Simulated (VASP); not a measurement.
A run of VASP 6.6.1:

Contents of POSCAR:

```
Ni2C
1.0
    0.0000000000      3.0532750000      3.0532750000
    3.0532750000      0.0000000000      3.0532750000
    3.0532750000      3.0532750000      0.0000000000
Ni C
4 2
Direct
    0.6250000000      0.6250000000      0.6250000000
    0.1250000000      0.6250000000      0.6250000000
    0.6250000000      0.6250000000      0.1250000000
    0.6250000000      0.1250000000      0.6250000000
    0.0000000000      0.0000000000      0.0000000000
    0.2500000000      0.2500000000      0.2500000000
```

INCAR.step1

```
SYSTEM = Ni2C
ALGO     = Normal         ! electronic algorithm
EDIFF    = 1E-5           ! SCF threshold, eV
ENCUT    = 660            ! plane-wave cutoff, eV
GGA      = PE             ! functional
GGA_COMPAT= .False.      
ISMEAR   = -1             ! smearing method
LASPH    = .True.         ! aspherical terms in the spheres
LCHARG   = .False.        ! write CHGCAR
LREAL    = .False.        ! projectors in reciprocal space
LWAVE    = .True.         ! write WAVECAR
NBANDS   = 33             ! bands
NELM     = 120            ! most SCF steps
PREC     = Accurate       ! precision mode
SIGMA    = 0.1            ! smearing width, eV
```

The input INCAR.step2:

```
SYSTEM = Ni2C
ALGO     = Normal         ! electronic algorithm
EDIFF    = 1E-6           ! SCF threshold, eV
ENCUT    = 660            ! plane-wave cutoff, eV
GGA_COMPAT= .False.      
ISIF     = 2              ! what is computed and relaxed
ISMEAR   = -1             ! smearing method
ISTART   = 1            
LASPH    = .True.         ! aspherical terms in the spheres
LCHARG   = .True.         ! write CHGCAR
LELF     = .True.         ! ELF
LMIXTAU  = .True.       
LREAL    = .False.        ! projectors in reciprocal space
LVHAR    = .True.       
LWAVE    = .False.        ! write WAVECAR
METAGGA  = R2SCAN         ! meta-GGA
NBANDS   = 33             ! bands
NELM     = 120            ! most SCF steps
PREC     = Accurate       ! precision mode
SIGMA    = 0.1            ! smearing width, eV
```

The input KPOINTS:

```
k-points
0
Gamma
  10 10 10
  0 0 0
```

Potentials or basis: VASP PAW PBE potentials, release 64 (Ni, C).

Command:

```bash
$ cat potpaw_PBE.64/Ni/POTCAR potpaw_PBE.64/C/POTCAR > POTCAR
$ cp INCAR.step1 INCAR
$ mpirun -np 1 vasp_std > vasp.out
$ cp INCAR.step2 INCAR
$ mpirun -np 1 vasp_std > vasp.out
```

Hardware: 1 thread of Intel Xeon 8481C (shared host).

Question: How long does it take, and how much memory?

Answer: Run time: 7 min on 1 thread of Intel Xeon 8481C, with other jobs on the host, peak memory 0.28 GiB. Counts: k points 47.
